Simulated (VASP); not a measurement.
# CdSe (F-43m) in VASP: single point with LDA

Aim: the single point of CdSe with LDA.

All numbers are computed with VASP 6.6.1; they aren't measurements. Logs are shortened: lines on timing, memory, paths and dates and some standing lists are left out, and cuts for length are marked.

## Step 1: The cell of the first run

The structure is cubic, space group F-43m (No. 216). Conventional cell: a = 6.008 Å, b = 6.008 Å, c = 6.008 Å, α = 90.00°, β = 90.00°, γ = 90.00°. Within 3.4 Å of Cd (site symmetry -43m) lie 4 Se at 2.60 Å. Within 3.4 Å of Se (site symmetry -43m) lie 4 Cd at 2.60 Å.

## Step 2: Single point, LDA

The input, INCAR:

```
SYSTEM = CdSe
  PREC = Accurate
  ENCUT = 500
  EDIFF = 1E-6
  ISMEAR = 0
  SIGMA = 0.02
  LREAL = .False.
  LASPH = .True.
  NELM = 120
  ALGO = Normal
  ISIF = 2
  LWAVE = .False.
  LCHARG = .False.
  GGA = CA
  NBANDS = 16
  GGA_COMPAT = .False.
```

The input, KPOINTS:

```
Automatic mesh
0
Gamma
  10 10 10
  0 0 0
```

The input, POSCAR:

```
CdSe
1.0
    0.0000000000      3.0038731391      3.0038731391
    3.0038731391      0.0000000000      3.0038731391
    3.0038731391      3.0038731391      0.0000000000
Cd Se
1 1
Direct
    0.0000000000      0.0000000000      0.0000000000
    0.2500000000      0.2500000000      0.2500000000
```

Potentials or basis: VASP PAW LDA potentials, release 64 (Cd, Se).

Run with:

```
$ cat potpaw_LDA.64/Cd/POTCAR potpaw_LDA.64/Se/POTCAR > POTCAR
$ mpirun -np 1 vasp_std > vasp.out
```

OUTCAR:

```text
SYSTEM = CdSe
   PREC = Accurate
   ENCUT = 500
   EDIFF = 1E-6
   ISMEAR = 0
   LREAL = .False.
   LASPH = .True.
   NELM = 120
   ISIF = 2
   GGA = CA

 ion  position               nearest neighbor table
   1  0.000  0.000  0.000-   2 2.60   2 2.60   2 2.60   2 2.60
   2  0.250  0.250  0.250-   1 2.60   1 2.60   1 2.60   1 2.60

  LATTYP: Found a face centered cubic cell.
 ALAT       =     6.0077462782

  Lattice vectors:

 A1 = (   0.0000000000,   3.0038731391,   3.0038731391)
 A2 = (   3.0038731391,   0.0000000000,   3.0038731391)
 A3 = (   3.0038731391,   3.0038731391,   0.0000000000)

Analysis of symmetry for initial positions (statically):
=====================================================================
 Subroutine PRICEL returns:
 Original cell was already a primitive cell.

 Routine SETGRP: Setting up the symmetry group for a
 face centered cubic supercell.

 Subroutine GETGRP returns: Found 24 space group operations
 (whereof 24 operations were pure point group operations)
 out of a pool of 48 trial point group operations.

The static configuration has the point symmetry T_d .

Analysis of symmetry for dynamics (positions and initial velocities):
=====================================================================
 Subroutine PRICEL returns:
 Original cell was already a primitive cell.

 Routine SETGRP: Setting up the symmetry group for a
 face centered cubic supercell.

 Subroutine GETGRP returns: Found 24 space group operations
 (whereof 24 operations were pure point group operations)
 out of a pool of 48 trial point group operations.

The dynamic configuration has the point symmetry T_d .

 Subroutine INISYM returns: Found 24 space group operations
 (whereof 24 operations are pure point group operations),
 and found     1 'primitive' translations

----------------------------------------------------------------------------------------

                                     Primitive cell

  volume of cell :      54.2094

  direct lattice vectors                    reciprocal lattice vectors
     0.000000000  3.003873139  3.003873139    -0.166451770  0.166451770  0.166451770
     3.003873139  0.000000000  3.003873139     0.166451770 -0.166451770  0.166451770
     3.003873139  3.003873139  0.000000000     0.166451770  0.166451770 -0.166451770

  length of vectors
     4.248118133  4.248118133  4.248118133     0.288302922  0.288302922  0.288302922

  position of ions in fractional coordinates (direct lattice)
     0.000000000  0.000000000  0.000000000
     0.250000000  0.250000000  0.250000000

  ion indices of the primitive-cell ions
   primitive index   ion index
                 1           1
                 2           2

----------------------------------------------------------------------------------------

 KPOINTS: Automatic mesh

Automatic generation of k-mesh.
 Grid dimensions read from file:
 generate k-points for:   10   10   10

 Generating k-lattice:

  Cartesian coordinates                     Fractional coordinates (reciprocal lattice)
    -0.016645177  0.016645177  0.016645177     0.100000000  0.000000000  0.000000000
     0.016645177 -0.016645177  0.016645177     0.000000000  0.100000000  0.000000000
     0.016645177  0.016645177 -0.016645177     0.000000000  0.000000000  0.100000000

  Length of vectors
     0.028830292  0.028830292  0.028830292

  Shift w.r.t. Gamma in fractional coordinates (k-lattice)
     0.000000000  0.000000000  0.000000000

 Subroutine IBZKPT returns following result:
 ===========================================

 Found     47 irreducible k-points:

 Following reciprocal coordinates:
            Coordinates               Weight
  0.000000  0.000000  0.000000      1.000000
  0.100000  0.000000  0.000000      8.000000
  0.200000  0.000000  0.000000      8.000000
  0.300000  0.000000  0.000000      8.000000
  0.400000  0.000000  0.000000      8.000000
  0.500000  0.000000  0.000000      4.000000
[... 16 lines left out ...]
  0.300000  0.300000  0.000000      6.000000
  0.400000  0.300000  0.000000     24.000000
 [... further k-points ...]
   k-points           NKPTS =     47   k-points in BZ     NKDIM =     47   number of bands    NBANDS=     16
   number of dos      NEDOS =    301   number of ions     NIONS =      2
   total plane-waves  NPLWV =  32768
   dimension x,y,z NGX =    32 NGY =   32 NGZ =   32
   dimension x,y,z NGXF=    64 NGYF=   64 NGZF=   64
   ions per type =               1   1
   NGX,Y,Z   is equivalent  to a cutoff of  12.52, 12.52, 12.52 a.u.
   NGXF,Y,Z  is equivalent  to a cutoff of  25.05, 25.05, 25.05 a.u.
 SYSTEM =  CdSe
   PREC   = accura    normal or accurate (medium, high low for compatibility)
   ISTART =      0    job   : 0-new  1-cont  2-samecut
   ICHARG =      2    charge: 1-file 2-atom 10-const
   ISPIN  =      1    spin polarized calculation?
   LNONCOLLINEAR =      F non collinear calculations
   LSORBIT =      F    spin-orbit coupling
   LASPH  =      T    aspherical Exc in radial PAW
   ENCUT  =  500.0 eV  36.75 Ry    6.06 a.u.   7.75  7.75  7.75*2*pi/ulx,y,z
   NELM   =    120;   NELMIN=  2; NELMDL= -5     # of ELM steps
   EDIFF  = 0.1E-05   stopping-criterion for ELM
   LREAL  =      F    real-space projection
   EDIFFG = 0.1E-04   stopping-criterion for IOM
   NSW    =      0    number of steps for IOM
   IBRION =     -1    ionic relax: 0-MD 1-quasi-New 2-CG
   NFREE  =      0    steps in history (QN), initial steepest desc. (CG)
   ISIF   =      2    stress and relaxation
   ISYM   =      2    0-nonsym 1-usesym 2-fastsym
   POTIM  = 0.5000    time-step for ionic-motion
   TEBEG  =    0.0;   TEEND  =   0.0 temperature during run
   PSTRESS=    0.0 pullay stress
   NELECT =      18.0000    total number of electrons
   NUPDOWN=      -1.0000    fix difference up-down
   EMIN   =  10.00;   EMAX   =-10.00  energy-range for DOS
   EFERMI =   0.00;   METHOD = LEGACY
   ISMEAR =     0;   SIGMA  =   0.02  broadening in eV -4-tet -1-fermi 0-gaus
   EFERMI_NEDOS =   21; number of points for ismear=-14 and -15
   IALGO  =     38    algorithm
   IMIX   =      4    mixing-type and parameters
     AMIX     =   0.40;   BMIX     =  1.00
     AMIX_MAG =   1.60;   BMIX_MAG =  1.00
  volume/ion in A,a.u.               =      27.10       182.91
  Fermi-wavevector in a.u.,A,eV,Ry     =   1.133637  2.142264 17.485299  1.285133
  Thomas-Fermi vector in A             =   2.270340
   LORBIT       =      0    0 simple, 1 ext, 2 COOP (PROOUT), +10 PAW based schemes
   GGA     = CA    functional components
   LHFCALC =     F    Hartree Fock is set to
   AEXX    =    0.0000 exact exchange contribution
   IVDW    =     0    specifies the selected vdW correction
   LEPSILON=     F    determine dielectric tensor
   LRPA    =     F    only Hartree local field effects (RPA)
 non-spin polarized calculation
 Gauss-broadening in eV      SIGMA  =   0.02
  energy-cutoff  :      500.00
  volume of cell :       54.21
 maximum number of plane-waves:      1392
   NGX = 15   NGY = 15   NGZ = 15

 number of electron      17.9999994 magnetization

 Free energy of the ion-electron system (eV)
  ---------------------------------------------------
  ext. energy  EPLUGINS =         0.00000000
  ---------------------------------------------------
  free energy    TOTEN  =        -6.76226925 eV

  energy without entropy =       -6.76226925  energy(sigma->0) =       -6.76226925

 E-fermi :   1.2712     XC(G=0):  -9.4551

 val. band max:        1.1217672686   @ k =   0.0000   0.0000   0.0000
 cond. band min:       1.5605760438   @ k =   0.0000   0.0000   0.0000
 fundamental gap:      0.4388087752
 Fermi energy:         1.2711962522

 k-point     1 :       0.0000    0.0000    0.0000
  band No.  band energies     occupation
      1     -11.7413      2.00000
      2      -6.9665      2.00000
      3      -6.9665      2.00000
      4      -6.9665      2.00000
      5      -6.5454      2.00000
      6      -6.5454      2.00000
[... 8 lines left out ...]
     15      12.2997      0.00000
     16      12.2997      0.00000

 k-point     2 :       0.1000    0.0000    0.0000
  band No.  band energies     occupation
      1     -11.7026      2.00000
      2      -6.9539      2.00000
      3      -6.9539      2.00000
      4      -6.9362      2.00000
      5      -6.5463      2.00000
      6      -6.5463      2.00000
[... 8 lines left out ...]
     15      11.5973      0.00000
     16      11.5973      0.00000

 k-point     3 :       0.2000    0.0000    0.0000
  band No.  band energies     occupation
      1     -11.6002      2.00000
      2      -6.9227      2.00000
      3      -6.9227      2.00000
      4      -6.8332      2.00000
      5      -6.5461      2.00000
      6      -6.5461      2.00000
[... 8 lines left out ...]
     15      11.1314      0.00000
     16      11.3189      0.00000

 k-point     4 :       0.3000    0.0000    0.0000
  band No.  band energies     occupation
      1     -11.4719      2.00000
      2      -6.8896      2.00000
      3      -6.8896      2.00000
      4      -6.6365      2.00000
      5      -6.5388      2.00000
      6      -6.5388      2.00000
[... 8 lines left out ...]
     15      11.4064      0.00000
     16      11.4064      0.00000

 k-point     5 :       0.4000    0.0000    0.0000
  band No.  band energies     occupation
      1     -11.3671      2.00000
      2      -6.8683      2.00000
      3      -6.8683      2.00000
      4      -6.5259      2.00000
      5      -6.5259      2.00000
      6      -6.3737      2.00000
[... 8 lines left out ...]
     15      12.3735      0.00000
     16      12.3735      0.00000

 k-point     6 :       0.5000    0.0000    0.0000
  band No.  band energies     occupation
      1     -11.3270      2.00000
      2      -6.8618      2.00000
      3      -6.8618      2.00000
      4      -6.5191      2.00000
      5      -6.5191      2.00000
      6      -6.2244      2.00000
[... 8 lines left out ...]
     15      13.3109      0.00000
     16      13.3109      0.00000

 k-point     7 :       0.1000    0.1000    0.0000
  band No.  band energies     occupation
      1     -11.6898      2.00000
      2      -6.9421      2.00000
      3      -6.9421      2.00000
      4      -6.9412      2.00000
      5      -6.5545      2.00000
      6      -6.5391      2.00000
[... 8 lines left out ...]
     15      11.6578      0.00000
     16      12.3848      0.00000

 k-point     8 :       0.2000    0.1000    0.0000
  band No.  band energies     occupation
      1     -11.6086      2.00000
      2      -6.9230      2.00000
      3      -6.9103      2.00000
      4      -6.8643      2.00000
      5      -6.5603      2.00000
      6      -6.5333      2.00000
[... 8 lines left out ...]
     15      12.0301      0.00000
     16      12.2885      0.00000

 k-point     9 :       0.3000    0.1000    0.0000
  band No.  band energies     occupation
      1     -11.4890      2.00000
      2      -6.8929      2.00000
      3      -6.8746      2.00000
      4      -6.7074      2.00000
      5      -6.5495      2.00000
      6      -6.5257      2.00000
[... 8 lines left out ...]
     15      11.8871      0.00000
     16      12.0719      0.00000
[... 172 lines left out ...]
 k-point    19 :       0.5000    0.2000    0.0000
  band No.  band energies     occupation
      1     -11.2836      2.00000
      2      -6.8323      2.00000
      3      -6.7945      2.00000
      4      -6.5940      2.00000
      5      -6.5116      2.00000
      6      -6.2018      2.00000
[... 8 lines left out ...]
     15      13.3816      0.00000
     16      13.4820      0.00000

 k-point    20 :      -0.4000    0.2000    0.0000
  band No.  band energies     occupation
      1     -11.2754      2.00000
      2      -6.8318      2.00000
      3      -6.8032      2.00000
      4      -6.5618      2.00000
      5      -6.5309      2.00000
      6      -6.1525      2.00000
[... 8 lines left out ...]
     15      12.1068      0.00000
     16      13.2084      0.00000

 k-point    21 :      -0.3000    0.2000    0.0000
  band No.  band energies     occupation
      1     -11.3308      2.00000
      2      -6.8375      2.00000
      3      -6.8298      2.00000
      4      -6.5613      2.00000
      5      -6.5533      2.00000
      6      -6.3235      2.00000
[... 8 lines left out ...]
     15      12.2819      0.00000
     16      13.6004      0.00000

 k-point    22 :      -0.2000    0.2000    0.0000
  band No.  band energies     occupation
      1     -11.4287      2.00000
      2      -6.8696      2.00000
      3      -6.8558      2.00000
      4      -6.6333      2.00000
      5      -6.5632      2.00000
      6      -6.4842      2.00000
[... 8 lines left out ...]
     15      12.3739      0.00000
     16      13.5010      0.00000

 k-point    23 :       0.3000    0.3000    0.0000
  band No.  band energies     occupation
      1     -11.3847      2.00000
      2      -6.7846      2.00000
      3      -6.7846      2.00000
      4      -6.7689      2.00000
      5      -6.5089      2.00000
      6      -6.5020      2.00000
[... 8 lines left out ...]
     15      13.0094      0.00000
     16      15.0505      0.00000

 k-point    24 :       0.4000    0.3000    0.0000
  band No.  band energies     occupation
      1     -11.3033      2.00000
      2      -6.7854      2.00000
      3      -6.7478      2.00000
      4      -6.7044      2.00000
      5      -6.4952      2.00000
      6      -6.3786      2.00000
[... 8 lines left out ...]
     15      13.4166      0.00000
     16      14.8842      0.00000

 [... further k-points ...]
[... 5 lines left out ...]
  --------------------------------------------------------------------------------------
  -------------------------------------------------------------------------------------
  Total        0.1636361      0.1636361      0.1636361      0.0000000      0.0000000      0.0000000
  in kB        4.8363197      4.8363197      4.8363197      0.0000000      0.0000000      0.0000000
  external PRESSURE =       4.8363197 kB  Pullay stress =       0.0000000 kB

 VOLUME and BASIS-vectors are now :
 -----------------------------------------------------------------------------
  energy-cutoff  :      500.00
  volume of cell :       54.21
      direct lattice vectors                 reciprocal lattice vectors
     0.000000000  3.003873139  3.003873139    -0.166451770  0.166451770  0.166451770
     3.003873139  0.000000000  3.003873139     0.166451770 -0.166451770  0.166451770
     3.003873139  3.003873139  0.000000000     0.166451770  0.166451770 -0.166451770

 POSITION                                       TOTAL-FORCE (eV/Angst)
 -----------------------------------------------------------------------------------
      0.00000      0.00000      0.00000        -0.000000     -0.000000     -0.000000
      1.50194      1.50194      1.50194         0.000000      0.000000      0.000000
 -----------------------------------------------------------------------------------
    total drift:                                0.000000      0.000000     -0.000000

  FREE ENERGIE OF THE ION-ELECTRON SYSTEM (eV)
  ---------------------------------------------------
  free  energy   TOTEN  =        -6.7622692539 eV

  energy  without entropy=       -6.7622692539  energy(sigma->0) =       -6.76226925
```

It took 25 s on 1 thread of Intel Xeon 8481C, shared host; peak memory 0.17 GiB.

What came out:

```yaml
Free_energy: -6.7623 eV
Pressure: 0.5 GPa
Band_gap_on_the_k_mesh: 0.44 eV
```

Levels at points of the mesh, in eV from the valence-band top:
| k point | band 6 | band 7 | band 8 | band 9 | band 10 | band 11 | band 12 | band 13 |
| --- | --- | --- | --- | --- | --- | --- | --- | --- |
| (0.00, 0.00, 0.00) | -7.67 | 0.00 | 0.00 | 0.00 | 0.44 | 5.80 | 5.80 | 5.80 |
| (0.50, 0.00, 0.00) | -7.35 | -4.70 | -0.82 | -0.82 | 2.24 | 6.32 | 6.32 | 7.30 |
| (0.50, 0.50, 0.00) | -7.28 | -4.33 | -2.02 | -2.02 | 2.87 | 3.64 | 9.06 | 10.25 |

Caveat: semilocal functionals underestimate gaps, and a narrow one can read as zero.
